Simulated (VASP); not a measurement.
# Ta5AlB2 (P6/mmm) in VASP: single point with PBE

Aim: the single point of Ta5AlB2 with PBE.

Program: VASP 6.6.1. These are calculated values, not measurements. Logs are shortened: lines on timing, memory, paths and dates and some standing lists are left out, and cuts for length are marked.

### Step 1. The cell of the first run

It takes space group P6/mmm (No. 191, hexagonal). Conventional cell: a = 4.565 Å, b = 4.565 Å, c = 7.111 Å, α = 90.00°, β = 90.00°, γ = 120.00°. Ta (site symmetry 3m) has 1 B at 2.15 Å and 4 Ta at 2.64 to 2.82 Å and 3 Al at 2.99 Å within 3.0 Å. Ta (site symmetry 6/mmm) has 6 B at 2.64 Å and 12 Ta at 3.40 Å and 2 Al at 3.56 Å within 3.6 Å. Within 3.9 Å of Al (site symmetry 6/mmm) lie 14 Ta at 2.99 to 3.56 Å. Within 2.8 Å of B (site symmetry -6m2) lie 5 Ta at 2.15 to 2.64 Å and 3 B at 2.64 Å.

The cell was generated, and may not be a known phase.

### Step 2. Single point, PBE

INCAR

```
SYSTEM = Ta5AlB2
ALGO = Normal ; EDIFF = 1E-6
ENCUT = 500 ; GGA = PE
GGA_COMPAT = .False. ; ISIF = 2
ISMEAR = 0 ; LASPH = .True.
LCHARG = .False. ; LREAL = .False.
LWAVE = .False. ; NBANDS = 42
NELM = 120 ; PREC = Accurate
SIGMA = 0.2
```

KPOINTS

```
k-points
0
Gamma
  4 4 3
  0 0 0
```

POSCAR

```
Ta5AlB2
1.0
    4.5652221443      0.0000000000      0.0000000000
   -2.2826110722      3.9535983509      0.0000000000
    0.0000000000      0.0000000000      7.1106071270
Ta Al B
5 1 2
Direct
    0.3333333333      0.6666666667      0.1981650469
    0.6666666667      0.3333333333      0.1981650469
    0.6666666667      0.3333333333      0.8018349531
    0.3333333333      0.6666666667      0.8018349531
    0.0000000000      0.0000000000      0.5000000000
    0.0000000000      0.0000000000      0.0000000000
    0.3333333333      0.6666666667      0.5000000000
    0.6666666667      0.3333333333      0.5000000000
```

Potentials or basis: VASP PAW PBE potentials, release 64 (Ta_pv, Al, B).

Launch:

```console
$ cat potpaw_PBE.64/Ta_pv/POTCAR potpaw_PBE.64/Al/POTCAR potpaw_PBE.64/B/POTCAR > POTCAR
$ mpirun -np 1 vasp_std > vasp.out
```

OUTCAR:

```text
SYSTEM = Ta5AlB2
   EDIFF = 1E-6
   ENCUT = 500
   GGA = PE
   ISIF = 2
   ISMEAR = 0
   LASPH = .True.
   LREAL = .False.
   NELM = 120
   PREC = Accurate

 ion  position               nearest neighbor table
   1  0.333  0.667  0.198-   7 2.15   2 2.64   2 2.64   2 2.64   4 2.82   6 2.99   6 2.99   6 2.99
                             5 3.40   5 3.40   5 3.40
   2  0.667  0.333  0.198-   8 2.15   1 2.64   1 2.64   1 2.64   3 2.82   6 2.99   6 2.99   6 2.99
                             5 3.40   5 3.40   5 3.40
   3  0.667  0.333  0.802-   8 2.15   4 2.64   4 2.64   4 2.64   2 2.82   6 2.99   6 2.99   6 2.99
                             5 3.40   5 3.40   5 3.40
   4  0.333  0.667  0.802-   7 2.15   3 2.64   3 2.64   3 2.64   1 2.82   6 2.99   6 2.99   6 2.99
                             5 3.40   5 3.40   5 3.40
   5  0.000  0.000  0.500-   7 2.64   8 2.64   8 2.64   7 2.64   8 2.64   7 2.64   1 3.40   2 3.40
                             3 3.40   4 3.40   2 3.40   1 3.40   4 3.40   3 3.40   4 3.40   1 3.40
   6  0.000  0.000  0.000-   1 2.99   2 2.99   3 2.99   4 2.99   2 2.99   3 2.99   1 2.99   4 2.99
                             2 2.99   3 2.99   1 2.99   4 2.99
   7  0.333  0.667  0.500-   1 2.15   4 2.15   5 2.64   5 2.64   5 2.64
   8  0.667  0.333  0.500-   2 2.15   3 2.15   5 2.64   5 2.64   5 2.64

  LATTYP: Found a hexagonal cell.
 ALAT       =     4.5652221443
 C/A-ratio  =     1.5575599395

  Lattice vectors:

 A1 = (   4.5652221443,   0.0000000000,   0.0000000000)
 A2 = (  -2.2826110722,   3.9535983509,   0.0000000000)
 A3 = (   0.0000000000,   0.0000000000,   7.1106071270)

Analysis of symmetry for initial positions (statically):
=====================================================================
 Subroutine PRICEL returns:
 Original cell was already a primitive cell.

 Routine SETGRP: Setting up the symmetry group for a
 hexagonal supercell.

 Subroutine GETGRP returns: Found 24 space group operations
 (whereof 24 operations were pure point group operations)
 out of a pool of 24 trial point group operations.

The static configuration has the point symmetry D_6h.

Analysis of symmetry for dynamics (positions and initial velocities):
=====================================================================
 Subroutine PRICEL returns:
 Original cell was already a primitive cell.

 Routine SETGRP: Setting up the symmetry group for a
 hexagonal supercell.

 Subroutine GETGRP returns: Found 24 space group operations
 (whereof 24 operations were pure point group operations)
 out of a pool of 24 trial point group operations.

The dynamic configuration has the point symmetry D_6h.

 Subroutine INISYM returns: Found 24 space group operations
 (whereof 24 operations are pure point group operations),
 and found     1 'primitive' translations

----------------------------------------------------------------------------------------

                                     Primitive cell

  volume of cell :     128.3397

  direct lattice vectors                    reciprocal lattice vectors
     4.565222144  0.000000000  0.000000000     0.219047391  0.126467070  0.000000000
    -2.282611072  3.953598351  0.000000000     0.000000000  0.252934140  0.000000000
     0.000000000  0.000000000  7.110607127     0.000000000  0.000000000  0.140634967

  length of vectors
     4.565222144  4.565222144  7.110607127     0.252934140  0.252934140  0.140634967

  position of ions in fractional coordinates (direct lattice)
     0.333333333  0.666666667  0.198165047
     0.666666667  0.333333333  0.198165047
     0.666666667  0.333333333  0.801834953
     0.333333333  0.666666667  0.801834953
     0.000000000  0.000000000  0.500000000
     0.000000000  0.000000000  0.000000000
     0.333333333  0.666666667  0.500000000
     0.666666667  0.333333333  0.500000000

  ion indices of the primitive-cell ions
   primitive index   ion index
                 1           1
                 2           2
                 3           3
                 4           4
                 5           5
                 6           6
                 7           7
                 8           8

----------------------------------------------------------------------------------------

 KPOINTS: k-points

Automatic generation of k-mesh.
 Grid dimensions read from file:
 generate k-points for:    4    4    3

 Generating k-lattice:

  Cartesian coordinates                     Fractional coordinates (reciprocal lattice)
     0.054761848  0.031616768  0.000000000     0.250000000  0.000000000  0.000000000
     0.000000000  0.063233535  0.000000000     0.000000000  0.250000000  0.000000000
     0.000000000  0.000000000  0.046878322     0.000000000  0.000000000  0.333333333

  Length of vectors
     0.063233535  0.063233535  0.046878322

  Shift w.r.t. Gamma in fractional coordinates (k-lattice)
     0.000000000  0.000000000  0.000000000

 Subroutine IBZKPT returns following result:
 ===========================================

 Found      8 irreducible k-points:

 Following reciprocal coordinates:
            Coordinates               Weight
  0.000000  0.000000  0.000000      1.000000
  0.250000  0.000000  0.000000      6.000000
  0.500000  0.000000  0.000000      3.000000
  0.250000  0.250000  0.000000      6.000000
  0.000000  0.000000  0.333333      2.000000
  0.250000  0.000000  0.333333     12.000000
  0.500000  0.000000  0.333333      6.000000
  0.250000  0.250000  0.333333     12.000000
   k-points           NKPTS =      8   k-points in BZ     NKDIM =      8   number of bands    NBANDS=     42
   number of dos      NEDOS =    301   number of ions     NIONS =      8
   total plane-waves  NPLWV =  69984
   dimension x,y,z NGX =    36 NGY =   36 NGZ =   54
   dimension x,y,z NGXF=    72 NGYF=   72 NGZF=  108
   ions per type =               5   1   2
   NGX,Y,Z   is equivalent  to a cutoff of  13.11, 13.11, 12.63 a.u.
   NGXF,Y,Z  is equivalent  to a cutoff of  26.22, 26.22, 25.25 a.u.
 SYSTEM =  Ta5AlB2
   PREC   = accura    normal or accurate (medium, high low for compatibility)
   ISTART =      0    job   : 0-new  1-cont  2-samecut
   ICHARG =      2    charge: 1-file 2-atom 10-const
   ISPIN  =      1    spin polarized calculation?
   LNONCOLLINEAR =      F non collinear calculations
   LSORBIT =      F    spin-orbit coupling
   LASPH  =      T    aspherical Exc in radial PAW
   ENCUT  =  500.0 eV  36.75 Ry    6.06 a.u.   8.32  8.32 12.96*2*pi/ulx,y,z
   NELM   =    120;   NELMIN=  2; NELMDL= -5     # of ELM steps
   EDIFF  = 0.1E-05   stopping-criterion for ELM
   LREAL  =      F    real-space projection
   EDIFFG = 0.1E-04   stopping-criterion for IOM
   NSW    =      0    number of steps for IOM
   IBRION =     -1    ionic relax: 0-MD 1-quasi-New 2-CG
   NFREE  =      0    steps in history (QN), initial steepest desc. (CG)
   ISIF   =      2    stress and relaxation
   ISYM   =      2    0-nonsym 1-usesym 2-fastsym
   POTIM  = 0.5000    time-step for ionic-motion
   TEBEG  =    0.0;   TEEND  =   0.0 temperature during run
   PSTRESS=    0.0 pullay stress
   NELECT =      64.0000    total number of electrons
   NUPDOWN=      -1.0000    fix difference up-down
   EMIN   =  10.00;   EMAX   =-10.00  energy-range for DOS
   EFERMI =   0.00;   METHOD = LEGACY
   ISMEAR =     0;   SIGMA  =   0.20  broadening in eV -4-tet -1-fermi 0-gaus
   EFERMI_NEDOS =   21; number of points for ismear=-14 and -15
   IALGO  =     38    algorithm
   IMIX   =      4    mixing-type and parameters
     AMIX     =   0.40;   BMIX     =  1.00
     AMIX_MAG =   1.60;   BMIX_MAG =  1.00
  volume/ion in A,a.u.               =      16.04       108.26
  Fermi-wavevector in a.u.,A,eV,Ry     =   1.298218  2.453277 22.930866  1.685371
  Thomas-Fermi vector in A             =   2.429561
   LORBIT       =      0    0 simple, 1 ext, 2 COOP (PROOUT), +10 PAW based schemes
   GGA     = PE    functional components
   LHFCALC =     F    Hartree Fock is set to
   AEXX    =    0.0000 exact exchange contribution
   IVDW    =     0    specifies the selected vdW correction
   LEPSILON=     F    determine dielectric tensor
   LRPA    =     F    only Hartree local field effects (RPA)
 non-spin polarized calculation
 Gauss-broadening in eV      SIGMA  =   0.20
  energy-cutoff  :      500.00
  volume of cell :      128.34
 maximum number of plane-waves:      3283
 NGX is ok and might be reduce to    36

 number of electron      64.0000009 magnetization

 Free energy of the ion-electron system (eV)
  ---------------------------------------------------
  ext. energy  EPLUGINS =         0.00000000
  ---------------------------------------------------
  free energy    TOTEN  =       -71.49383673 eV

  energy without entropy =      -71.34306009  energy(sigma->0) =      -71.41844841

 E-fermi :   5.5283     XC(G=0): -11.8826

 val. band max:        5.4395566538   @ k =   0.0000   0.0000   0.0000
 cond. band min:       5.5550822943   @ k =   0.5000   0.0000   0.3333
 fundamental gap:      0.1155256405
 Fermi energy:         5.5282702677

 k-point     1 :       0.0000    0.0000    0.0000
  band No.  band energies     occupation
      1     -29.5436      2.00000
      2     -29.2771      2.00000
      3     -29.2771      2.00000
      4     -28.8454      2.00000
      5     -28.8454      2.00000
      6     -28.7826      2.00000
[... 34 lines left out ...]
     41       7.5294      0.00000
     42       8.4949      0.00000

 k-point     2 :       0.2500    0.0000    0.0000
  band No.  band energies     occupation
      1     -29.5437      2.00000
      2     -29.2870      2.00000
      3     -29.2826      2.00000
      4     -28.8874      2.00000
      5     -28.8288      2.00000
      6     -28.7391      2.00000
[... 259 lines left out ...]
     41       9.3452      0.00000
     42       9.4049      0.00000

 k-point     8 :       0.2500    0.2500    0.3333
  band No.  band energies     occupation
      1     -29.5472      2.00000
      2     -29.2899      2.00000
      3     -29.2846      2.00000
      4     -28.9568      2.00000
      5     -28.8938      2.00000
      6     -28.5476      2.00000
[... 34 lines left out ...]
     41       8.8011      0.00000
     42       9.3600      0.00000

------------------------ aborting loop because EDIFF is reached ----------------------------------------

  FORCE on cell =-STRESS in cart. coord.  units (eV):
  Direction    XX          YY          ZZ          XY          YZ          ZX
  --------------------------------------------------------------------------------------
  -------------------------------------------------------------------------------------
  Total        0.0657873      0.0657873      0.6311957     -0.0000000     -0.0000000      0.0000000
  in kB        0.8212800      0.8212800      7.8797686     -0.0000000     -0.0000000      0.0000000
  external PRESSURE =       3.1741095 kB  Pullay stress =       0.0000000 kB

 VOLUME and BASIS-vectors are now :
 -----------------------------------------------------------------------------
  energy-cutoff  :      500.00
  volume of cell :      128.34
      direct lattice vectors                 reciprocal lattice vectors
     4.565222144  0.000000000  0.000000000     0.219047391  0.126467070  0.000000000
    -2.282611072  3.953598351  0.000000000     0.000000000  0.252934140  0.000000000
     0.000000000  0.000000000  7.110607127     0.000000000  0.000000000  0.140634967

 POSITION                                       TOTAL-FORCE (eV/Angst)
 -----------------------------------------------------------------------------------
     -0.00000      2.63573      1.40907         0.000000     -0.000000     -0.067706
      2.28261      1.31787      1.40907        -0.000000      0.000000     -0.067706
      2.28261      1.31787      5.70153        -0.000000      0.000000      0.067706
     -0.00000      2.63573      5.70153         0.000000     -0.000000      0.067706
      0.00000      0.00000      3.55530         0.000000     -0.000000      0.000000
      0.00000      0.00000      0.00000         0.000000     -0.000000      0.000000
     -0.00000      2.63573      3.55530         0.000000     -0.000000      0.000000
      2.28261      1.31787      3.55530        -0.000000      0.000000     -0.000000
 -----------------------------------------------------------------------------------
    total drift:                                0.000000      0.000000      0.000000

  FREE ENERGIE OF THE ION-ELECTRON SYSTEM (eV)
  ---------------------------------------------------
  free  energy   TOTEN  =       -71.4938367325 eV

  energy  without entropy=      -71.3430600890  energy(sigma->0) =      -71.41844841
```

Run time: 59 s. Hardware: 1 thread of Intel Xeon 8481C, shared host; peak memory 0.26 GiB.

What came out:

| Item | Value |
| --- | --- |
| Free energy | -71.4938 eV |
| Pressure | 0.3 GPa |
| Largest force | 0.068 eV/Å |
| Band gap on the k mesh | zero (bands 32 and 33 overlap by 0.65 eV) |

Forces on the atoms (eV/Å):
```
Ta   0.000  0.000 -0.068
Ta   0.000  0.000 -0.068
Ta   0.000  0.000  0.068
Ta   0.000  0.000  0.068
Ta   0.000  0.000  0.000
Al   0.000  0.000  0.000
B    0.000  0.000  0.000
B    0.000  0.000  0.000
```

Caveat: the k points lie up to 0.40 Å⁻¹ apart, too coarse for converged energies and pressures of a metal; spin-orbit coupling is left out, which moves the levels of the heavy elements.

The gap in the log of VASP goes by the Fermi energy; the results here count the filled bands.